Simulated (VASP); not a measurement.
Crystal: HfH3.

```
Hf H
1.0
    -1.51737    1.51271    3.06452
     1.50010   -1.52301    3.06101
     1.54683    1.55246   -3.06970
Hf H
1 3
Cartesian
  -0.0168 -0.0113 0.0074
  0.0258 1.4702 1.5428
  1.4916 -0.0155 1.4078
  -0.0278 -0.0513 3.1766
```

Base run:

* Program: VASP 6.6.1
* Functional: PBEsol
* Potentials or basis: VASP PAW PBE potentials, release 64 (Hf_pv, H)
* Cutoff: 520 eV
* k mesh: 8 × 8 × 8
* Occupations: gaussian, width 0.1 eV
* Spin: no spin polarisation

Its results: pressure -5.3 GPa; largest force 0.520 eV/Å.

Task: The run is repeated on the same cell with these changes: k mesh from 8 × 8 × 8 to 4 × 4 × 4. What comes out?

Result: Pressure -4.2 GPa; largest force 0.545 eV/Å.

Caveats: some runs use coarse meshes; the PAW data sets were made with another functional, which shifts forces and pressure a little.

Cost: of two timed runs behind this (PBEsol single point; inputs of 4 atoms), the shorter needed 20 s of wall time and the longer 73 s, on one MPI rank of Intel Xeon 6975P-C (Granite Rapids). The hosts were shared with other jobs, which can slow a run.
